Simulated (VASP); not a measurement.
# BAs (F-43m) in VASP: single point with PBE

Aim: the single point of BAs with PBE.

All numbers are computed with VASP 6.6.1; they aren't measurements. Logs are shortened: lines on timing, memory, paths and dates and some standing lists are left out, and cuts for length are marked.

### 1 The cell of the first run

The structure is cubic, space group F-43m (No. 216). Conventional cell: a = 4.809 Å, b = 4.809 Å, c = 4.809 Å, α = 90.00°, β = 90.00°, γ = 90.00°. B (site symmetry -43m) has 4 As at 2.08 Å within 2.8 Å. As (site symmetry -43m) has 4 B at 2.08 Å within 2.8 Å.

### 2 Single point, PBE

Contents of INCAR:

```
SYSTEM = BAs
PREC = Accurate ; ENCUT = 500
EDIFF = 1E-6 ; ISMEAR = -1
SIGMA = 0.01 ; LREAL = Auto
LASPH = .True. ; NELM = 120
ALGO = Normal ; ISIF = 2
LWAVE = .False. ; LCHARG = .True.
GGA = PE ; LELF = .True.
LVHAR = .True. ; NBANDS = 86
GGA_COMPAT = .False.
```

Contents of KPOINTS:

```
Automatic mesh
0
Gamma
  1 1 1
  0.25 0.25 0.25
```

Contents of POSCAR:

```
BAs
1.0
   -4.8093418000      4.8093418000     -4.8093418000
    4.8093418000      4.8093418000      4.8093418000
    4.8093418000     -4.8093418000     -4.8093418000
B As
16 16
Direct
    0.0000000000      0.0000000000      0.7500000000
    0.0000000000      0.2500000000      0.5000000000
    0.0000000000      0.5000000000      0.2500000000
    0.0000000000      0.7500000000      0.0000000000
    0.2500000000      0.0000000000      0.5000000000
    0.2500000000      0.2500000000      0.2500000000
    0.2500000000      0.5000000000      0.0000000000
    0.2500000000      0.7500000000      0.7500000000
    0.5000000000      0.0000000000      0.2500000000
    0.5000000000      0.2500000000      0.0000000000
    0.5000000000      0.5000000000      0.7500000000
    0.5000000000      0.7500000000      0.5000000000
    0.7500000000      0.0000000000      0.0000000000
    0.7500000000      0.2500000000      0.7500000000
    0.7500000000      0.5000000000      0.5000000000
    0.7500000000      0.7500000000      0.2500000000
    0.0000000000      0.0000000000      0.0000000000
    0.0000000000      0.2500000000      0.7500000000
    0.0000000000      0.5000000000      0.5000000000
    0.0000000000      0.7500000000      0.2500000000
    0.2500000000      0.0000000000      0.7500000000
    0.2500000000      0.2500000000      0.5000000000
    0.2500000000      0.5000000000      0.2500000000
    0.2500000000      0.7500000000      0.0000000000
    0.5000000000      0.0000000000      0.5000000000
    0.5000000000      0.2500000000      0.2500000000
    0.5000000000      0.5000000000      0.0000000000
    0.5000000000      0.7500000000      0.7500000000
    0.7500000000      0.0000000000      0.2500000000
    0.7500000000      0.2500000000      0.0000000000
    0.7500000000      0.5000000000      0.7500000000
    0.7500000000      0.7500000000      0.5000000000
```

Potentials or basis: VASP PAW PBE potentials, release 64 (B, As).

Run with:

```sh
cat potpaw_PBE.64/B/POTCAR potpaw_PBE.64/As/POTCAR > POTCAR
mpirun -np 1 vasp_std > vasp.out
```

OUTCAR:

```text
SYSTEM = BAs
   PREC = Accurate
   ENCUT = 500
   EDIFF = 1E-6
   ISMEAR = -1
   LREAL = Auto
   LASPH = .True.
   NELM = 120
   ISIF = 2
   GGA = PE

 ion  position               nearest neighbor table
   1  0.000  0.000  0.750-  17 2.08  18 2.08  21 2.08  32 2.08
   2  0.000  0.250  0.500-  18 2.08  19 2.08  22 2.08  29 2.08
   3  0.000  0.500  0.250-  19 2.08  20 2.08  23 2.08  30 2.08
   4  0.000  0.750  0.000-  17 2.08  20 2.08  24 2.08  31 2.08
   5  0.250  0.000  0.500-  20 2.08  21 2.08  22 2.08  25 2.08
   6  0.250  0.250  0.250-  17 2.08  22 2.08  23 2.08  26 2.08
[... 24 lines left out ...]
  31  0.750  0.500  0.750-   4 2.08  11 2.08  14 2.08  15 2.08
  32  0.750  0.750  0.500-   1 2.08  12 2.08  15 2.08  16 2.08

  LATTYP: Found a body centered cubic cell.
 ALAT       =     9.6186836000

  Lattice vectors:

 A1 = (  -4.8093418000,   4.8093418000,  -4.8093418000)
 A2 = (   4.8093418000,   4.8093418000,   4.8093418000)
 A3 = (   4.8093418000,  -4.8093418000,  -4.8093418000)

Analysis of symmetry for initial positions (statically):
=====================================================================
 Subroutine PRICEL returns following result:

  LATTYP: Found a face centered cubic cell.
 ALAT       =     4.8093418000

  Lattice vectors:

 A1 = (   2.4046709000,   0.0000000000,   2.4046709000)
 A2 = (  -0.0000000000,  -2.4046709000,   2.4046709000)
 A3 = (   2.4046709000,  -2.4046709000,   0.0000000000)

  16 primitive cells build up your supercell.

 Routine SETGRP: Setting up the symmetry group for a
 body centered cubic supercell.

 Subroutine GETGRP returns: Found 24 space group operations
 (whereof 24 operations were pure point group operations)
 out of a pool of 48 trial point group operations.

The static configuration has the point symmetry T_d .

Analysis of symmetry for dynamics (positions and initial velocities):
=====================================================================
 Subroutine PRICEL returns following result:

  LATTYP: Found a face centered cubic cell.
 ALAT       =     4.8093418000

  Lattice vectors:

 A1 = (   2.4046709000,   0.0000000000,   2.4046709000)
 A2 = (  -0.0000000000,  -2.4046709000,   2.4046709000)
 A3 = (   2.4046709000,  -2.4046709000,   0.0000000000)

  16 primitive cells build up your supercell.

 Routine SETGRP: Setting up the symmetry group for a
 body centered cubic supercell.

 Subroutine GETGRP returns: Found 24 space group operations
 (whereof 24 operations were pure point group operations)
 out of a pool of 48 trial point group operations.

The dynamic configuration has the point symmetry T_d .

 Subroutine INISYM returns: Found 24 space group operations
 (whereof 24 operations are pure point group operations),
 and found    16 'primitive' translations

----------------------------------------------------------------------------------------

                                     Primitive cell

  volume of cell :      27.8097

  direct lattice vectors                    reciprocal lattice vectors
     2.404670900  0.000000000  2.404670900     0.207928661  0.207928661  0.207928661
    -0.000000000 -2.404670900  2.404670900    -0.207928661 -0.207928661  0.207928661
     2.404670900 -2.404670900  0.000000000     0.207928661 -0.207928661 -0.207928661

  length of vectors
     3.400718200  3.400718200  3.400718200     0.360143005  0.360143005  0.360143005

  position of ions in fractional coordinates (direct lattice)
     0.250000000  0.250000000  0.250000000
     0.000000000  0.000000000  0.000000000

  ion indices of the primitive-cell ions
   primitive index   ion index
                 1           1
                 2          17

----------------------------------------------------------------------------------------

 KPOINTS: Automatic mesh

Automatic generation of k-mesh.
 Grid dimensions read from file:
 generate k-points for:    1    1    1

 Generating k-lattice:

  Cartesian coordinates                     Fractional coordinates (reciprocal lattice)
     0.000000000  0.103964330 -0.103964330     1.000000000  0.000000000  0.000000000
     0.103964330  0.103964330  0.000000000     0.000000000  1.000000000  0.000000000
     0.103964330  0.000000000 -0.103964330     0.000000000  0.000000000  1.000000000

  Length of vectors
     0.147027766  0.147027766  0.147027766

  Shift w.r.t. Gamma in fractional coordinates (k-lattice)
     0.250000000  0.250000000  0.250000000

 Subroutine IBZKPT returns following result:
 ===========================================

 Found      1 irreducible k-points:

 Following reciprocal coordinates:
            Coordinates               Weight
  0.250000  0.250000  0.250000      2.000000
   k-points           NKPTS =      1   k-points in BZ     NKDIM =      1   number of bands    NBANDS=     86
   number of dos      NEDOS =    301   number of ions     NIONS =     32
   total plane-waves  NPLWV = 262144
   dimension x,y,z NGX =    64 NGY =   64 NGZ =   64
   dimension x,y,z NGXF=   128 NGYF=  128 NGZF=  128
   ions per type =              16  16
   NGX,Y,Z   is equivalent  to a cutoff of  12.77, 12.77, 12.77 a.u.
   NGXF,Y,Z  is equivalent  to a cutoff of  25.55, 25.55, 25.55 a.u.
 SYSTEM =  BAs
   PREC   = accura    normal or accurate (medium, high low for compatibility)
   ISTART =      0    job   : 0-new  1-cont  2-samecut
   ICHARG =      2    charge: 1-file 2-atom 10-const
   ISPIN  =      1    spin polarized calculation?
   LNONCOLLINEAR =      F non collinear calculations
   LSORBIT =      F    spin-orbit coupling
   LASPH  =      T    aspherical Exc in radial PAW
   ENCUT  =  500.0 eV  36.75 Ry    6.06 a.u.  15.19 15.19 15.19*2*pi/ulx,y,z
   NELM   =    120;   NELMIN=  2; NELMDL= -5     # of ELM steps
   EDIFF  = 0.1E-05   stopping-criterion for ELM
   LREAL  =      T    real-space projection
   EDIFFG = 0.1E-04   stopping-criterion for IOM
   NSW    =      0    number of steps for IOM
   IBRION =     -1    ionic relax: 0-MD 1-quasi-New 2-CG
   NFREE  =      0    steps in history (QN), initial steepest desc. (CG)
   ISIF   =      2    stress and relaxation
   ISYM   =      2    0-nonsym 1-usesym 2-fastsym
   POTIM  = 0.5000    time-step for ionic-motion
   TEBEG  =    0.0;   TEEND  =   0.0 temperature during run
   PSTRESS=    0.0 pullay stress
   NELECT =     128.0000    total number of electrons
   NUPDOWN=      -1.0000    fix difference up-down
   EMIN   =  10.00;   EMAX   =-10.00  energy-range for DOS
   EFERMI =   0.00;   METHOD = LEGACY
   ISMEAR =    -1;   SIGMA  =   0.01  broadening in eV -4-tet -1-fermi 0-gaus
   EFERMI_NEDOS =   21; number of points for ismear=-14 and -15
   IALGO  =     38    algorithm
   IMIX   =      4    mixing-type and parameters
     AMIX     =   0.40;   BMIX     =  1.00
     AMIX_MAG =   1.60;   BMIX_MAG =  1.00
  volume/ion in A,a.u.               =      13.90        93.83
  Fermi-wavevector in a.u.,A,eV,Ry     =   1.080702  2.042230 15.890465  1.167916
  Thomas-Fermi vector in A             =   2.216699
   LORBIT       =      0    0 simple, 1 ext, 2 COOP (PROOUT), +10 PAW based schemes
   GGA     = PE    functional components
   LHFCALC =     F    Hartree Fock is set to
   AEXX    =    0.0000 exact exchange contribution
   IVDW    =     0    specifies the selected vdW correction
   LEPSILON=     F    determine dielectric tensor
   LRPA    =     F    only Hartree local field effects (RPA)
 non-spin polarized calculation
  energy-cutoff  :      500.00
  volume of cell :      444.96
 maximum number of plane-waves:     11248
 NGX is ok and might be reduce to    60

 number of electron     128.0000001 magnetization

 Free energy of the ion-electron system (eV)
  ---------------------------------------------------
  ext. energy  EPLUGINS =         0.00000000
  ---------------------------------------------------
  free energy    TOTEN  =      -180.30290595 eV

  energy without entropy =     -180.30290595  energy(sigma->0) =     -180.30290595

 E-fermi :   5.1202     XC(G=0): -10.4779

 val. band max:        4.8068076550   @ k =   0.2500   0.2500   0.2500
 cond. band min:       8.3158677421   @ k =   0.2500   0.2500   0.2500
 fundamental gap:      3.5090600871
 Fermi energy:         5.1201525046

 k-point     1 :       0.2500    0.2500    0.2500
  band No.  band energies     occupation
      1      -8.3094      2.00000
      2      -8.3094      2.00000
      3      -8.3094      2.00000
      4      -8.3094      2.00000
      5      -6.0893      2.00000
      6      -6.0893      2.00000
[... 68 lines left out ...]
     75       8.3159      0.00000
     76       8.3159      0.00000
 [bands above 76 left out]

------------------------ aborting loop because EDIFF is reached ----------------------------------------

  FORCE on cell =-STRESS in cart. coord.  units (eV):
  Direction    XX          YY          ZZ          XY          YZ          ZX
  --------------------------------------------------------------------------------------
  -------------------------------------------------------------------------------------
  Total        2.0407755      2.0407755      2.0407755     -0.0000000     -0.0000000      0.0000000
  in kB        7.3483340      7.3483340      7.3483340     -0.0000000     -0.0000000      0.0000000
  external PRESSURE =       7.3483340 kB  Pullay stress =       0.0000000 kB

 VOLUME and BASIS-vectors are now :
 -----------------------------------------------------------------------------
  energy-cutoff  :      500.00
  volume of cell :      444.96
      direct lattice vectors                 reciprocal lattice vectors
    -4.809341800  4.809341800 -4.809341800     0.000000000  0.103964330 -0.103964330
     4.809341800  4.809341800  4.809341800     0.103964330  0.103964330  0.000000000
     4.809341800 -4.809341800 -4.809341800     0.103964330  0.000000000 -0.103964330

 POSITION                                       TOTAL-FORCE (eV/Angst)
 -----------------------------------------------------------------------------------
      3.60701     -3.60701     -3.60701         0.000000     -0.000000     -0.000000
      3.60701     -1.20234     -1.20234         0.000000      0.000000     -0.000000
      3.60701      1.20234      1.20234         0.000000     -0.000000     -0.000000
      3.60701      3.60701      3.60701         0.000000      0.000000     -0.000000
      1.20234     -1.20234     -3.60701         0.000000      0.000000     -0.000000
      1.20234      1.20234     -1.20234         0.000000     -0.000000     -0.000000
[... 24 lines left out ...]
      2.40467      2.40467     -4.80934        -0.000000     -0.000000      0.000000
      2.40467      4.80934     -2.40467        -0.000000      0.000000      0.000000
 -----------------------------------------------------------------------------------
    total drift:                               -0.000001     -0.000002      0.000001

  FREE ENERGIE OF THE ION-ELECTRON SYSTEM (eV)
  ---------------------------------------------------
  free  energy   TOTEN  =      -180.3029059515 eV

  energy  without entropy=     -180.3029059515  energy(sigma->0) =     -180.30290595
```

Wall time 1.7 min (1 thread of Intel Xeon (Emerald Rapids), shared host); peak memory 0.53 GiB.

What came out:

```
Free energy            : -180.3029 eV
Pressure               : 0.7 GPa
Band gap on the k mesh : 3.51 eV
```

Caveat: the k points lie up to 0.92 Å⁻¹ apart; a shifted mesh leaves out Γ, where band edges can lie.
